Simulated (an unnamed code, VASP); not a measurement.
# Two plane-wave programs on CaGeH4

```
Ca Ge H
1.0
    -2.52372    2.52372    5.42934
     2.52372   -2.52372    5.42934
     2.52372    2.52372   -5.42934
Ca Ge H
2 2 8
Direct
  0.25000 0.75000 0.50000
  0.50000 0.50000 0.00000
  0.75000 0.25000 0.50000
  0.00000 0.00000 0.00000
  0.64919 0.62500 0.52419
  0.37500 0.35081 0.47581
  0.10081 0.12500 0.47581
  0.87500 0.89919 0.52419
  0.10081 0.62500 0.97581
  0.37500 0.89919 0.02419
  0.64919 0.12500 0.02419
  0.87500 0.35081 0.97581
```

Alike in both runs: functional PBE; k mesh 10 × 10 × 10; occupations gaussian, width 0.1 eV; no spin polarisation.

The unnamed code relaxed the structure, and its values are those at the end. VASP's run is a single point on that final structure, the one shown.

|  | VASP | unnamed code |
| --- | --- | --- |
| version | VASP 6.6.1 | unnamed code |
| potentials or method | VASP PAW PBE potentials, release 64 (Ca_sv, Ge_d, H) | scalar-relativistic, plane waves, PAW |
| plane-wave cutoff (eV) | 520 | 420 |
| valence electrons in the cell | 56 | 56 |

```csv
,VASP,unnamed code,unnamed code less VASP
gap on the k mesh at the Fermi level (eV),none,none,-
pressure (GPa),0.0,0.0,0.00
```

A gap of «none» marks a metal or a gap that the smearing closes. With one functional, cell and mesh, what is left measures potentials, basis and numerics.

Cost of the runs:

|  | unnamed code | VASP |
| --- | --- | --- |
| wall time | 140 s | not given |
| run on | 1 thread | 1 core |
| processor | Arm Neoverse V2 | Intel Xeon 6975P-C (Granite Rapids) |
| launch command | `dft run input.yaml --threads 1 --pin off --max-ram 2560MiB --backend cpu --events-out ev --progress --plain --runs-dir out` | `mpirun -np 1 vasp_std > vasp.out` |

Each time is that of a single run on a host shared with other jobs, which can slow it. The unnamed code's time covers its whole relaxation, of 5 steps. The unnamed code was a development build.
